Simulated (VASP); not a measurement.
# Gd (Im-3m) in VASP: a series of runs, part 2 of 2

VASP 6.6.1. The steps go on from the part before.

## (4) Electric field gradients, PBE, collinear spin, ferromagnetic start (33.78 Å³/atom)

This run uses another cell than the first one, of 33.78 Å³/atom.

The input, INCAR:

```
SYSTEM = Gd
ALGO = Normal ; EDIFF = 1E-8
ENCUT = 520 ; GGA = PE
ISIF = 2 ; ISMEAR = -1
ISPIN = 2 ; LASPH = .True.
LCHARG = .False. ; LEFG = .True.
LMAXMIX = 6 ; LORBIT = 11
LREAL = .False. ; LWAVE = .False.
MAGMOM = 7 ; NBANDS = 19
NELM = 150 ; PREC = Accurate
SIGMA = 0.05
```

The input, KPOINTS:

```
k-points
0
Gamma
  13 13 13
  0 0 0
```

The input, POSCAR:

```
Gd
1.0
   -2.0363671221      2.0363671221      2.0363671221
    2.0363671221     -2.0363671221      2.0363671221
    2.0363671221      2.0363671221     -2.0363671221
Gd
1
Direct
    0.0000000000      0.0000000000      0.0000000000
```

Potentials or basis: VASP PAW PBE potentials, release 64 (Gd).

On the command line:

```bash
$ cat potpaw_PBE.64/Gd/POTCAR > POTCAR
$ mpirun -np 1 vasp_std > vasp.out
```

OUTCAR:

```text
SYSTEM = Gd
   EDIFF = 1E-8
   ENCUT = 520
   GGA = PE
   ISIF = 2
   ISMEAR = -1
   ISPIN = 2
   LASPH = .True.
   LORBIT = 11
   LREAL = .False.
   NELM = 150
   PREC = Accurate

 ion  position               nearest neighbor table
   1  0.000  0.000  0.000-

  LATTYP: Found a body centered cubic cell.
 ALAT       =     4.0727342442

  Lattice vectors:

 A1 = (  -2.0363671221,   2.0363671221,   2.0363671221)
 A2 = (   2.0363671221,  -2.0363671221,   2.0363671221)
 A3 = (   2.0363671221,   2.0363671221,  -2.0363671221)

[... 1288 lines left out ...]
---------------------------------------------------------------------
 ion       V_xx      V_yy      V_zz      V_xy      V_xz      V_yz
---------------------------------------------------------------------
   1       0.000    -0.000     0.000     0.001     0.001     0.001
---------------------------------------------------------------------

 Electric field gradients after diagonalization (V/A^2)
 (convention: |V_zz| > |V_xx| > |V_yy|)
----------------------------------------------------------------------
 ion       V_xx      V_yy      V_zz     asymmetry (V_yy - V_xx)/ V_zz
----------------------------------------------------------------------
   1      -0.001    -0.001     0.003       0.000
----------------------------------------------------------------------

           NMR quadrupolar parameters

 Cq : quadrupolar parameter    Cq=e*Q*V_zz/h
 eta: asymmetry parameters     (V_yy - V_xx)/ V_zz
 Q  : nuclear electric quadrupole moment in mb (millibarn)
----------------------------------------------------------------------
 ion       Cq(MHz)       eta       Q (mb)
----------------------------------------------------------------------
   1       0.000       0.000       1.000
----------------------------------------------------------------------

 total charge

# of ion       s       p       d       f       tot
--------------------------------------------------
    1        2.071   5.562   0.578   6.981  15.192

 magnetization (x)

# of ion       s       p       d       f       tot
--------------------------------------------------
    1        0.002  -0.057   0.243   6.822   7.010
```

OSZICAR:

```text
N       E                     dE             d eps       ncg     rms          rms(c)
DAV:   1     0.983589962005E+02    0.98359E+02   -0.64395E+03  8213   0.483E+03
DAV:   2     0.551334229940E+01   -0.92846E+02   -0.82028E+02  8147   0.320E+02
DAV:   3    -0.787088162630E+01   -0.13384E+02   -0.12991E+02  9766   0.993E+01
[... 25 lines left out ...]
DAV:  29    -0.116204117272E+02    0.21260E-05   -0.43656E-06  8782   0.479E-02    0.642E-02
DAV:  30    -0.116204118665E+02   -0.13924E-06   -0.36283E-07 11586   0.810E-03    0.196E-02
DAV:  31    -0.116204116533E+02    0.21320E-06   -0.14786E-07  9535   0.830E-03    0.247E-02
DAV:  32    -0.116204116369E+02    0.16378E-07   -0.12920E-08  5817   0.207E-03    0.559E-03
DAV:  33    -0.116204116005E+02    0.36387E-07   -0.10654E-08  4642   0.261E-03    0.376E-03
DAV:  34    -0.116204116064E+02   -0.59326E-08   -0.52022E-09  5020   0.648E-04
   1 F= -.11620412E+02 E0= -.11611538E+02  d E =-.177477E-01  mag=     7.6535
```

It took 3.2 min on 1 thread of Intel Xeon Platinum 8559C (Emerald Rapids), shared host; peak memory 0.25 GiB.

Results:

- Free energy: -11.6204 eV
- Pressure: -0.6 GPa
- Net moment: 7.65 μB per cell
- Site moments: Gd +7.01 μB
- Largest electric field gradient by atom: zero within the noise of the run
- Valence electrons inside the program's atomic spheres: Gd 15.19

Caveat: spin-orbit coupling is left out, which moves the levels of the heavy elements; semilocal functionals describe open f shells poorly, which spoils levels, moments and volumes. The state reached can hang on the start; a lower one may exist.

## (5) Electric field gradients, PBE, collinear spin, ferromagnetic start (35.10 Å³/atom)

This run uses another cell than the first one, of 35.10 Å³/atom.

The input, INCAR:

```
SYSTEM = Gd
PREC     = Accurate       ! precision mode
ENCUT    = 520            ! plane-wave cutoff, eV
EDIFF    = 1E-8           ! SCF threshold, eV
ISMEAR   = -1             ! smearing method
SIGMA    = 0.05           ! smearing width, eV
LREAL    = .False.        ! projectors in reciprocal space
LASPH    = .True.         ! aspherical terms in the spheres
NELM     = 150            ! most SCF steps
ALGO     = Normal         ! electronic algorithm
ISIF     = 2              ! what is computed and relaxed
LWAVE    = .False.        ! write WAVECAR
LCHARG   = .False.        ! write CHGCAR
ISPIN    = 2              ! spin polarisation
MAGMOM   = 7              ! initial moments
LORBIT   = 11             ! projections on sites
LMAXMIX  = 6              ! l up to which the mixer works
GGA      = PE             ! functional
LEFG     = .True.       
NBANDS   = 19             ! bands
```

The input, KPOINTS:

```
Automatic mesh
0
Gamma
  13 13 13
  0 0 0
```

The input, POSCAR:

```
Gd
1.0
   -2.0626457253      2.0626457253      2.0626457253
    2.0626457253     -2.0626457253      2.0626457253
    2.0626457253      2.0626457253     -2.0626457253
Gd
1
Direct
    0.0000000000      0.0000000000      0.0000000000
```

Potentials or basis: VASP PAW PBE potentials, release 64 (Gd).

On the command line:

```bash
$ cat potpaw_PBE.64/Gd/POTCAR > POTCAR
$ mpirun -np 1 vasp_std > vasp.out
```

OUTCAR:

```text
SYSTEM = Gd
   PREC = Accurate
   ENCUT = 520
   EDIFF = 1E-8
   ISMEAR = -1
   LREAL = .False.
   LASPH = .True.
   NELM = 150
   ISIF = 2
   ISPIN = 2
   LORBIT = 11
   GGA = PE

 ion  position               nearest neighbor table
   1  0.000  0.000  0.000-

  LATTYP: Found a body centered cubic cell.
 ALAT       =     4.1252914506

  Lattice vectors:

 A1 = (  -2.0626457253,   2.0626457253,   2.0626457253)
 A2 = (   2.0626457253,  -2.0626457253,   2.0626457253)
 A3 = (   2.0626457253,   2.0626457253,  -2.0626457253)

[... 1288 lines left out ...]
---------------------------------------------------------------------
 ion       V_xx      V_yy      V_zz      V_xy      V_xz      V_yz
---------------------------------------------------------------------
   1      -0.000     0.000     0.000     0.002     0.002     0.002
---------------------------------------------------------------------

 Electric field gradients after diagonalization (V/A^2)
 (convention: |V_zz| > |V_xx| > |V_yy|)
----------------------------------------------------------------------
 ion       V_xx      V_yy      V_zz     asymmetry (V_yy - V_xx)/ V_zz
----------------------------------------------------------------------
   1      -0.002    -0.002     0.005       0.000
----------------------------------------------------------------------

           NMR quadrupolar parameters

 Cq : quadrupolar parameter    Cq=e*Q*V_zz/h
 eta: asymmetry parameters     (V_yy - V_xx)/ V_zz
 Q  : nuclear electric quadrupole moment in mb (millibarn)
----------------------------------------------------------------------
 ion       Cq(MHz)       eta       Q (mb)
----------------------------------------------------------------------
   1       0.000       0.000       1.000
----------------------------------------------------------------------

 total charge

# of ion       s       p       d       f       tot
--------------------------------------------------
    1        2.069   5.564   0.556   6.987  15.176

 magnetization (x)

# of ion       s       p       d       f       tot
--------------------------------------------------
    1        0.001  -0.057   0.240   6.818   7.002
```

It took 3.5 min on 1 thread of Intel Xeon Platinum 8559C (Emerald Rapids), shared host; peak memory 0.25 GiB.

Results:

```yaml
Free_energy: -11.6113 eV
Pressure: -1.7 GPa
Net_moment: 7.66 μB per cell
Site_moments: Gd +7.00 μB
Largest_electric_field_gradient_by_atom: zero within the noise of the run
Valence_electrons_inside_the_program's_atomic_spheres: Gd 15.18
```

Levels at points of the mesh, in eV from the Fermi level:
Spin up:
| k point | band 11 | band 12 | band 13 | band 14 | band 15 | band 16 |
| --- | --- | --- | --- | --- | --- | --- |
| (0.00, 0.00, 0.00) | -4.90 | -4.88 | 1.25 | 1.25 | 1.25 | 3.35 |
Spin down:
```tsv
k point	band 1	band 2	band 3	band 4	band 5	band 6	band 7	band 8	band 9	band 10
(0.00, 0.00, 0.00)	-42.16	-20.08	-20.08	-20.08	-4.11	0.30	0.30	0.30	0.56	0.56
```

Caveat: spin-orbit coupling is left out, which moves the levels of the heavy elements; semilocal functionals describe open f shells poorly, which spoils levels, moments and volumes.

## (6) Overview

```tsv
cell	gap on the mesh (eV)	pressure (GPa)	moment (μB)
a = 3.504 Å, angles 109.5°, 1 atom	none	0.0	7.65
a = 3.527 Å, angles 109.5°, 1 atom	none	-0.6	7.65
a = 3.573 Å, angles 109.5°, 1 atom	none	-1.7	7.66
```

Alike in all rows: task electric field gradients; level PBE; potentials or basis VASP PAW PBE potentials, release 64 (Gd); spin collinear, ferromagnetic start; k mesh 13 × 13 × 13; cutoff (eV) 520; smearing fermi-dirac 0.05 eV.

Caveats: spin-orbit coupling is left out, which moves the levels of the heavy elements; semilocal functionals describe open f shells poorly, which spoils levels, moments and volumes.

Total energies depend on the potentials used, so only differences within one code and one set of settings carry meaning.
